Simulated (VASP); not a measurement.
BaZrB3:

```
Zr Ba B
1.0
     4.17097    0.00000    0.00000
     0.00000    4.17097    0.00000
     0.00000    0.00000    4.17097
Zr Ba B
1 1 3
Direct
  0.00000 0.00000 0.00000
  0.50000 0.50000 0.50000
  0.50000 0.00000 0.00000
  0.00000 0.50000 0.00000
  0.00000 0.00000 0.50000
```

```yaml
Program: VASP 6.6.1
Task: relaxation of cell and atoms
Functional: RPBE
Potentials_or_basis: VASP PAW PBE potentials, release 64 (Zr_sv, Ba_sv, B)
Cutoff: 500 eV
k_mesh: 4 × 4 × 4
Occupations: methfessel-paxton, width 0.0911 eV
Spin: no spin polarisation
```

At the start: pressure 39.9 GPa; volume 14.51 Å³/atom.

Question: How do energy, volume and symmetry change on relaxing?

Answer: Over 4 steps the energy falls by 603.3 meV/atom and the volume is 21.01 Å³/atom (+44.8 %); space group Pm-3m (No. 221, to 0.1 Å) before and after.

The path:
| step | energy change (eV) | largest force (eV/Å) | pressure (GPa) | volume (Å³) |
| --- | --- | --- | --- | --- |
| 1 | 0.0000 | 0.0000 | 39.86 | 72.56 |
| 2 | -2.7740 | 0.0000 | -5.75 | 117.47 |
| 3 | -3.0131 | 0.0000 | 0.79 | 103.62 |
| 4 | -3.0163 | 0.0000 | -0.06 | 105.06 |

Final structure:
```xyz
5
Lattice="4.7185 0.0000 0.0000 0.0000 4.7185 0.0000 0.0000 0.0000 4.7185" Properties=species:S:1:pos:R:3 pbc="T T T"
Zr    0.0000    0.0000    0.0000
Ba    2.3593    2.3593    2.3593
B     2.3593    0.0000    0.0000
B     0.0000    2.3593    0.0000
B     0.0000    0.0000    2.3593
```

Caveat: the k points lie up to 0.33 Å⁻¹ apart in the final cell, too coarse for converged energies and pressures of a metal; the volume moved by over 15 % at a fixed basis, so the end points are rough; the PAW data sets were made with another functional, which shifts forces and pressure a little; an odd number of electrons without spin polarisation forces a metal; a magnetic or distorted state may lie lower.

Cost: the RPBE cell relaxation behind this (5 atoms in its input) took 97 s (wall time) on one MPI rank of Intel Xeon 8481C. Launch command: `mpirun -np 1 vasp_std > vasp.out`. The host was shared with other jobs.
